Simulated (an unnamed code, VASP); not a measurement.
## Na in VASP and in the unnamed code

File INCAR:

```
SYSTEM = Na
  PREC = Accurate
  ENCUT = 520
  EDIFF = 1E-7
  ISMEAR = -1
  SIGMA = 0.1
  LREAL = .False.
  LASPH = .True.
  NELM = 100
  ALGO = Normal
  ISIF = 2
  LWAVE = .False.
  LCHARG = .False.
  GGA = CA
  NBANDS = 10
```

The input KPOINTS:

```
Automatic mesh
0
Gamma
  18 18 18
  0 0 0
```

The input POSCAR:

```
Na
1.0
   -2.0287155330      2.0287155330      2.0287155330
    2.0287155330     -2.0287155330      2.0287155330
    2.0287155330      2.0287155330     -2.0287155330
Na
1
Direct
    0.0000000000      0.0000000000      0.0000000000
```

Input for the unnamed code:

```yaml
crystal:
  lattice:
    - [-2.028715533, 2.028715533, 2.028715533]
    - [2.028715533, -2.028715533, 2.028715533]
    - [2.028715533, 2.028715533, -2.028715533]
  atoms:
    - { symbol: Na, position: [0.0, 0.0, 0.0] }
hamiltonian:
  xc: lda
  pseudopotentials:
    kind: paw
    paw:
      Na: "pseudopotentials/Na.paw"
basis:
  ecutwfc: 420
  fft_grid_basis: typed
kpoints:
  mp_grid: { grid: [18, 18, 18], shift: [0, 0, 0] }
magnetization:
  spin_polarized: false
scf:
  occupations: { method: fermi_dirac, width: 0.1 }
output:
  stress: true
```

Alike in both runs: task single point; functional LDA; k mesh 18 × 18 × 18; occupations fermi-dirac, width 0.1 eV; no spin polarisation.

```csv
,VASP,unnamed code
version,VASP 6.6.1,unnamed code
potentials or method,"VASP PAW LDA potentials, release 64 (Na_pv), cutoff 520 eV","plane waves (420 eV) with PAW, scalar-relativistic"
valence electrons in the cell,7,9
```

|  | VASP | unnamed code | unnamed code less VASP |
| --- | --- | --- | --- |
| pressure (GPa) | 0.0 | 0.0 | +0.01 |

LDA's correlation is that of Perdew and Zunger in VASP and of Perdew and Wang (1992) in the unnamed code. VASP's potentials hold 7 valence electrons a cell and the unnamed code's 9, so a difference there can come from the potentials and not from the codes.
